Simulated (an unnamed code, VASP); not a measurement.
One calculation of La4HfO, two programs

```xyz
6
Lattice="0.0000 4.4801 4.4801 4.4801 0.0000 4.4801 4.4801 4.4801 0.0000" Properties=species:S:1:pos:R:3 pbc="T T T"
La    3.3642    5.5960    5.5960
La    3.3642    3.3642    3.3642
La    5.5960    3.3642    5.5960
La    5.5960    5.5960    3.3642
Hf    6.7201    6.7201    6.7201
O     0.0000    0.0000    0.0000
```

Change from the starting cell: species swapped into the ZrAlCo4 type (F-43m, No. 216).

Alike in both runs: functional PBE; k mesh 4 × 4 × 4; occupations gaussian, width 0.1 eV; no spin polarisation.

The unnamed code relaxed the structure, and its values are those at the end. VASP's run is a single point on that final structure, the one shown.

```csv
,VASP,unnamed code
version,VASP 6.6.1,unnamed code
potentials or method,"VASP PAW PBE potentials, release 64 (La, Hf_pv, O)","scalar-relativistic, plane waves, PAW"
plane-wave cutoff (eV),520,420
valence electrons in the cell,60,76
```

The unnamed code gave:

```
gap on the k mesh at the Fermi level (eV) : none
pressure (GPa)                            : 0.1
rms of the force components (eV/Å)        : 0.001
```

What did VASP give for the same quantities?

gap on the k mesh at the Fermi level (eV): none; pressure (GPa): 0.0; rms of the force components (eV/Å): 0.007.

A gap of «none» marks a metal or a gap that the smearing closes. VASP's potentials hold 60 valence electrons a cell and the unnamed code's 76, so a difference there can come from the potentials and not from the codes.

Spin-orbit coupling is off throughout.

Time and hardware:

- unnamed code: 14 s of wall time on 1 thread of an AMD EPYC 9R45 (Zen 5), started by `dft run input.yaml --threads 1 --pin off --max-ram 2560MiB --backend cpu --events-out ev --progress --plain --runs-dir out`.

Each time is that of a single run on a shared host, so it is rough. The unnamed code's time covers its whole relaxation, of 4 steps. The unnamed code was a development build.
